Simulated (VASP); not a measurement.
Write the native input for VASP 6.6.1 that does the following.

| Property | Result |
| --- | --- |
| Task | single point |
| Functional | PBEsol |
| Potentials or basis | VASP PAW PBE potentials, release 64 (Lu, Ta_pv) |
| Cutoff | 600 eV |
| k mesh | 4 × 4 × 4 |
| Occupations | fermi-dirac, width 0.1 eV |
| Spin | no spin polarisation |
| Dipole correction | no |
| Further INCAR settings | ALGO = Normal; EDIFF = 1e-06; NBANDS = 56 |

The structure of LuTa2 lies in POSCAR:

```
LuTa2
1.0
    0.0000000000      3.9860300000      3.9860300000
    3.9860300000      0.0000000000      3.9860300000
    3.9860300000      3.9860300000      0.0000000000
Lu Ta
2 4
Direct
    0.0000000000      0.0000000000      0.0000000000
    0.2500000000      0.2500000000      0.2500000000
    0.6250000000      0.6250000000      0.6250000000
    0.1250000000      0.6250000000      0.6250000000
    0.6250000000      0.6250000000      0.1250000000
    0.6250000000      0.1250000000      0.6250000000
```

The input as run:

INCAR

```
SYSTEM = LuTa2
ALGO = Normal
EDIFF = 1E-6
ENCUT = 600
GGA = PS
GGA_COMPAT = .FALSE.
ISIF = 2
ISMEAR = -1
LASPH = .TRUE.
LCHARG = .TRUE.
LELF = .TRUE.
LREAL = .FALSE.
LVHAR = .TRUE.
LWAVE = .FALSE.
NBANDS = 56
NELM = 120
PREC = Accurate
SIGMA = 0.1
```

KPOINTS

```
k-points
0
G
  4 4 4
  0 0 0
```

Potentials or basis: VASP PAW PBE potentials, release 64 (Lu, Ta_pv).

Command:

```console
$ cat potpaw_PBE.64/Lu/POTCAR potpaw_PBE.64/Ta_pv/POTCAR > POTCAR
$ mpirun -np 1 vasp_std > vasp.out
```

Results of the run:

| Quantity | Value |
| --- | --- |
| Pressure | -0.7 GPa |
| Band gap on the k mesh | zero (bands 47 and 48 overlap by 0.94 eV) |

Caveat: the PAW data sets were made with another functional, which shifts forces and pressure a little; spin-orbit coupling is left out, which moves the levels of the heavy elements.

Wall time 64 s on 1 thread of Intel(R) Xeon(R) Processor (Emerald Rapids), with other jobs on the host, peak memory 0.36 GiB.
